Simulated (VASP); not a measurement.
# Pb (Im-3m) in VASP: a series of runs

Pb is run at these levels: LDA; tasks: relaxation of cell and atoms, single point.

All numbers are computed with VASP 6.6.1; they aren't measurements. Logs are shortened: lines on timing, memory, paths and dates and some standing lists are left out, and cuts for length are marked.

## (1) The cell of the first run

Symmetry: Im-3m, No. 229, cubic system. The conventional cell has a = 3.577 Å, b = 3.577 Å, c = 3.577 Å, α = 90.00°, β = 90.00°, γ = 90.00°. Pb (site symmetry m-3m) has 14 Pb at 3.10 to 3.58 Å within 4.1 Å.

This isn't the form of Pb at room conditions, which is fcc.

## (2) Relaxation of cell and atoms, LDA, target pressure 22 GPa, at which the enthalpy is minimised

File INCAR:

```
SYSTEM = Pb
  PREC = Accurate
  ENCUT = 500
  EDIFF = 1E-7
  ISMEAR = -1
  SIGMA = 0.1
  LREAL = .False.
  LASPH = .True.
  NELM = 120
  ALGO = Normal
  ISIF = 3
  LWAVE = .False.
  LCHARG = .False.
  IBRION = 2
  NSW = 60
  EDIFFG = -0.005
  PSTRESS = 220.0
  GGA_COMPAT = .False.
  NELMIN = 4
```

File KPOINTS:

```
Automatic mesh
0
Gamma
  15 15 15
  0 0 0
```

File POSCAR:

```
Pb
1.0
   -1.7884722962      1.7884722962      1.7884722962
    1.7884722962     -1.7884722962      1.7884722962
    1.7884722962      1.7884722962     -1.7884722962
Pb
1
Direct
    0.0000000000      0.0000000000      0.0000000000
```

Potentials or basis: VASP PAW LDA potentials, release 64 (Pb_d).

Run with:

```bash
> cat potpaw_LDA.64/Pb_d/POTCAR > POTCAR
> mpirun -np 1 vasp_std > vasp.out
```

OUTCAR:

```text
SYSTEM = Pb
   PREC = Accurate
   ENCUT = 500
   EDIFF = 1E-7
   ISMEAR = -1
   LREAL = .False.
   LASPH = .True.
   NELM = 120
   ISIF = 3
   IBRION = 2
   NSW = 60
   EDIFFG = -0.005
   PSTRESS = 220.0
   NELMIN = 4

 ion  position               nearest neighbor table
   1  0.000  0.000  0.000-

  LATTYP: Found a body centered cubic cell.
 ALAT       =     3.5769445924

  Lattice vectors:

 A1 = (  -1.7884722962,   1.7884722962,   1.7884722962)
 A2 = (   1.7884722962,  -1.7884722962,   1.7884722962)
 A3 = (   1.7884722962,   1.7884722962,  -1.7884722962)

Analysis of symmetry for initial positions (statically):
=====================================================================
 Subroutine PRICEL returns:
 Original cell was already a primitive cell.

 Routine SETGRP: Setting up the symmetry group for a
 body centered cubic supercell.

 Subroutine GETGRP returns: Found 48 space group operations
 (whereof 48 operations were pure point group operations)
 out of a pool of 48 trial point group operations.

The static configuration has the point symmetry O_h .

Analysis of symmetry for dynamics (positions and initial velocities):
=====================================================================
 Subroutine PRICEL returns:
 Original cell was already a primitive cell.

 Routine SETGRP: Setting up the symmetry group for a
 body centered cubic supercell.

 Subroutine GETGRP returns: Found 48 space group operations
 (whereof 48 operations were pure point group operations)
 out of a pool of 48 trial point group operations.

The dynamic configuration has the point symmetry O_h .

 Subroutine INISYM returns: Found 48 space group operations
 (whereof 48 operations are pure point group operations),
 and found     1 'primitive' translations

----------------------------------------------------------------------------------------

                                     Primitive cell

  volume of cell :      22.8827

  direct lattice vectors                    reciprocal lattice vectors
    -1.788472296  1.788472296  1.788472296     0.000000000  0.279568211  0.279568211
     1.788472296 -1.788472296  1.788472296     0.279568211  0.000000000  0.279568211
     1.788472296  1.788472296 -1.788472296     0.279568211  0.279568211  0.000000000

  length of vectors
     3.097724885  3.097724885  3.097724885     0.395369155  0.395369155  0.395369155

  position of ions in fractional coordinates (direct lattice)
     0.000000000  0.000000000  0.000000000

  ion indices of the primitive-cell ions
   primitive index   ion index
                 1           1

----------------------------------------------------------------------------------------

 KPOINTS: Automatic mesh

Automatic generation of k-mesh.
 Grid dimensions read from file:
 generate k-points for:   15   15   15

 Generating k-lattice:

  Cartesian coordinates                     Fractional coordinates (reciprocal lattice)
     0.000000000  0.018637881  0.018637881     0.066666667  0.000000000  0.000000000
     0.018637881  0.000000000  0.018637881     0.000000000  0.066666667  0.000000000
     0.018637881  0.018637881  0.000000000     0.000000000  0.000000000  0.066666667

  Length of vectors
     0.026357944  0.026357944  0.026357944

  Shift w.r.t. Gamma in fractional coordinates (k-lattice)
     0.000000000  0.000000000  0.000000000

 Subroutine IBZKPT returns following result:
 ===========================================

 Found    120 irreducible k-points:

 Following reciprocal coordinates:
            Coordinates               Weight
  0.000000  0.000000  0.000000      1.000000
  0.066667  0.000000  0.000000     12.000000
  0.133333  0.000000  0.000000     12.000000
  0.200000  0.000000  0.000000     12.000000
  0.266667  0.000000  0.000000     12.000000
  0.333333  0.000000  0.000000     12.000000
[... 16 lines left out ...]
  0.333333  0.200000  0.000000     48.000000
  0.400000  0.200000  0.000000     24.000000
 [... further k-points ...]
   k-points           NKPTS =    120   k-points in BZ     NKDIM =    120   number of bands    NBANDS=     11
   number of dos      NEDOS =    301   number of ions     NIONS =      1
   total plane-waves  NPLWV =  13824
   dimension x,y,z NGX =    24 NGY =   24 NGZ =   24
   dimension x,y,z NGXF=    48 NGYF=   48 NGZF=   48
   ions per type =               1
   NGX,Y,Z   is equivalent  to a cutoff of  12.88, 12.88, 12.88 a.u.
   NGXF,Y,Z  is equivalent  to a cutoff of  25.76, 25.76, 25.76 a.u.
 SYSTEM =  Pb
   PREC   = accura    normal or accurate (medium, high low for compatibility)
   ISTART =      0    job   : 0-new  1-cont  2-samecut
   ICHARG =      2    charge: 1-file 2-atom 10-const
   ISPIN  =      1    spin polarized calculation?
   LNONCOLLINEAR =      F non collinear calculations
   LSORBIT =      F    spin-orbit coupling
   LASPH  =      T    aspherical Exc in radial PAW
   ENCUT  =  500.0 eV  36.75 Ry    6.06 a.u.   5.65  5.65  5.65*2*pi/ulx,y,z
   NELM   =    120;   NELMIN=  4; NELMDL= -5     # of ELM steps
   EDIFF  = 0.1E-06   stopping-criterion for ELM
   LREAL  =      F    real-space projection
   EDIFFG = -.5E-02   stopping-criterion for IOM
   NSW    =     60    number of steps for IOM
   IBRION =      2    ionic relax: 0-MD 1-quasi-New 2-CG
   NFREE  =      1    steps in history (QN), initial steepest desc. (CG)
   ISIF   =      3    stress and relaxation
   ISYM   =      2    0-nonsym 1-usesym 2-fastsym
   POTIM  = 0.5000    time-step for ionic-motion
   TEBEG  =    0.0;   TEEND  =   0.0 temperature during run
   PSTRESS=  220.0 pullay stress
   NELECT =      14.0000    total number of electrons
   NUPDOWN=      -1.0000    fix difference up-down
   EMIN   =  10.00;   EMAX   =-10.00  energy-range for DOS
   EFERMI =   0.00;   METHOD = LEGACY
   ISMEAR =    -1;   SIGMA  =   0.10  broadening in eV -4-tet -1-fermi 0-gaus
   EFERMI_NEDOS =   21; number of points for ismear=-14 and -15
   IALGO  =     38    algorithm
   IMIX   =      4    mixing-type and parameters
     AMIX     =   0.40;   BMIX     =  1.00
     AMIX_MAG =   1.60;   BMIX_MAG =  1.00
  volume/ion in A,a.u.               =      22.88       154.42
  Fermi-wavevector in a.u.,A,eV,Ry     =   1.389788  2.626319 26.279807  1.931511
  Thomas-Fermi vector in A             =   2.513785
   LORBIT       =      0    0 simple, 1 ext, 2 COOP (PROOUT), +10 PAW based schemes
   GGA     = CA    functional components
   LHFCALC =     F    Hartree Fock is set to
   AEXX    =    0.0000 exact exchange contribution
   IVDW    =     0    specifies the selected vdW correction
   LEPSILON=     F    determine dielectric tensor
   LRPA    =     F    only Hartree local field effects (RPA)
 conjugate gradient relaxation of ions
 non-spin polarized calculation
  energy-cutoff  :      500.00
  volume of cell :       22.88
 maximum number of plane-waves:       603
   NGX = 11   NGY = 11   NGZ = 11

--------------------------------------- Ionic step        1  -------------------------------------------

 number of electron      13.9999997 magnetization

 Free energy of the ion-electron system (eV)
  ---------------------------------------------------
  ext. energy  EPLUGINS =         0.00000000
  ---------------------------------------------------
  free energy    TOTEN  =        -3.89059406 eV

  energy without entropy =       -3.87400607  energy(sigma->0) =       -3.88230007

------------------------ aborting loop because EDIFF is reached ----------------------------------------

  FORCE on cell =-STRESS in cart. coord.  units (eV):
  Direction    XX          YY          ZZ          XY          YZ          ZX
  --------------------------------------------------------------------------------------
  -------------------------------------------------------------------------------------
  Total        3.0948765      3.0948765      3.0948765      0.0000000      0.0000000     -0.0000000
  in kB      216.6941907    216.6941907    216.6941907      0.0000000      0.0000000     -0.0000000
  external PRESSURE =      -3.3058093 kB  Pullay stress =     220.0000000 kB
[... 59 lines left out ...]
  enthalpy is  TOTEN    =        -0.7483475286 eV   P V=        3.1206690997

--------------------------------------- Ionic step        3  -------------------------------------------

 number of electron      13.9999997 magnetization

 Free energy of the ion-electron system (eV)
  ---------------------------------------------------
  ext. energy  EPLUGINS =         0.00000000
  ---------------------------------------------------
  free energy    TOTEN  =        -3.88332830 eV

  energy without entropy =       -3.86676853  energy(sigma->0) =       -3.87504842

 E-fermi :  10.7638     XC(G=0): -11.8906

 val. band max:       10.7365274012   @ k =   0.2667   0.2000   0.2000
 cond. band min:      10.8789835677   @ k =  -0.2667   0.3333   0.0667
 fundamental gap:      0.1424561665
 Fermi energy:        10.7638437325

 k-point     1 :       0.0000    0.0000    0.0000
  band No.  band energies     occupation
      1      -6.8029      2.00000
      2      -6.8029      2.00000
      3      -6.8029      2.00000
      4      -6.2834      2.00000
      5      -6.2834      2.00000
      6      -3.3590      2.00000
      7      21.2037      0.00000
      8      21.2037      0.00000
      9      21.2037      0.00000
     10      22.1119      0.00000
     11      22.1119      0.00000
[... 309 lines left out ...]
 k-point    24 :       0.4000    0.2000    0.0000
  band No.  band energies     occupation
      1      -6.9489      2.00000
      2      -6.7322      2.00000
      3      -6.3717      2.00000
      4      -6.3138      2.00000
      5      -6.0995      2.00000
      6       3.1175      2.00000
      7       6.1406      2.00000
      8      10.9456      0.27956
      9      15.8408      0.00000
     10      22.0985      0.00000
     11      25.2136      0.00000

 [... further k-points ...]
[... 5 lines left out ...]
  --------------------------------------------------------------------------------------
  -------------------------------------------------------------------------------------
  Total        3.1345125      3.1345125      3.1345125      0.0000000      0.0000000      0.0000000
  in kB      219.9820185    219.9820185    219.9820185      0.0000000      0.0000000      0.0000000
  external PRESSURE =      -0.0179815 kB  Pullay stress =     220.0000000 kB
[... 16 lines left out ...]
  FREE ENERGIE OF THE ION-ELECTRON SYSTEM (eV)
  ---------------------------------------------------
  free  energy   TOTEN  =        -3.8833283028 eV

  energy  without entropy=       -3.8667685303  energy(sigma->0) =       -3.87504842

  enthalpy is  TOTEN    =        -0.7485595524 eV   P V=        3.1347687504

 reached required accuracy - stopping structural energy minimisation
```

Wall time 29 s (1 thread of Intel Xeon 8481C, shared host); peak memory 0.15 GiB.

What came out:

```yaml
Free_energy: -3.8833 eV
Relaxed_volume: 22.83 Å³/atom
Relaxed_cell: a = 3.095 Å, b = 3.095 Å, c = 3.095 Å, α = 109.47°, β = 109.47°, γ = 109.47°
Space_group_after_relaxing_to_0.1_Å: Im-3m (No. 229)
Energy_change_on_relaxing_the_run_minimises_the_enthalpy: +7.3 meV/atom
Ionic_steps: 3
Pressure_after_relaxing: 22.0 GPa
Band_gap_on_the_k_mesh: zero (bands 7 and 8 overlap by 13.37 eV)
```

The path:
| step | energy change (eV) | largest force (eV/Å) | pressure (GPa) | volume (Å³) |
| --- | --- | --- | --- | --- |
| 1 | 0.0000 | 0.0000 | 21.67 | 22.88 |
| 2 | 0.0216 | 0.0000 | 22.67 | 22.73 |
| 3 | 0.0073 | 0.0000 | 22.00 | 22.83 |

Final structure:
```
CELL_PARAMETERS angstrom
-1.78708 1.78708 1.78708
1.78708 -1.78708 1.78708
1.78708 1.78708 -1.78708
ATOMIC_POSITIONS crystal
Pb 0.00000 0.00000 0.00000
```

Caveat: the cell is relaxed towards a set pressure, so the run minimises the enthalpy, not the energy; spin-orbit coupling is left out, which moves the levels of the heavy elements.

## (3) Single point, LDA

This run uses another cell than the first one, of 22.79 Å³/atom.

File INCAR:

```
PREC = Accurate
ENCUT = 500
EDIFF = 1E-6
ISMEAR = -1
SIGMA = 0.1
LREAL = False
LASPH = True
NELM = 120
ALGO = Normal
ISIF = 2
LWAVE = False
LCHARG = False
NBANDS = 13
GGA_COMPAT = False
```

File KPOINTS:

```
regular mesh
0
Gamma
  15 15 15
```

File POSCAR:

```
Pb
1.0
   -1.7860259373      1.7860259373      1.7860259373
    1.7860259373     -1.7860259373      1.7860259373
    1.7860259373      1.7860259373     -1.7860259373
Pb
1
Direct
    0.0000000000      0.0000000000      0.0000000000
```

Potentials or basis: VASP PAW LDA potentials, release 64 (Pb_d).

Run with:

```bash
> cat potpaw_LDA.64/Pb_d/POTCAR > POTCAR
> mpirun -np 1 vasp_std > vasp.out
```

Wall time 9.5 s (1 thread of Intel Xeon 8481C, shared host); peak memory 0.15 GiB.

The run converged. Its results:

```
Free energy            : -3.8777 eV
Pressure               : 22.3 GPa
Band gap on the k mesh : zero (bands 7 and 8 overlap by 13.39 eV)
```

Levels at points of the mesh, in eV from the Fermi level:
```csv
k point,band 4,band 5,band 6,band 7,band 8,band 9,band 10,band 11
"(0.00, 0.00, 0.00)",-17.05,-17.05,-14.14,10.46,10.46,10.46,11.35,11.35
```

Caveat: the cell stands under pressure; spin-orbit coupling is left out, which moves the levels of the heavy elements.

The gap in the log of VASP goes by the Fermi energy; the results here count the filled bands.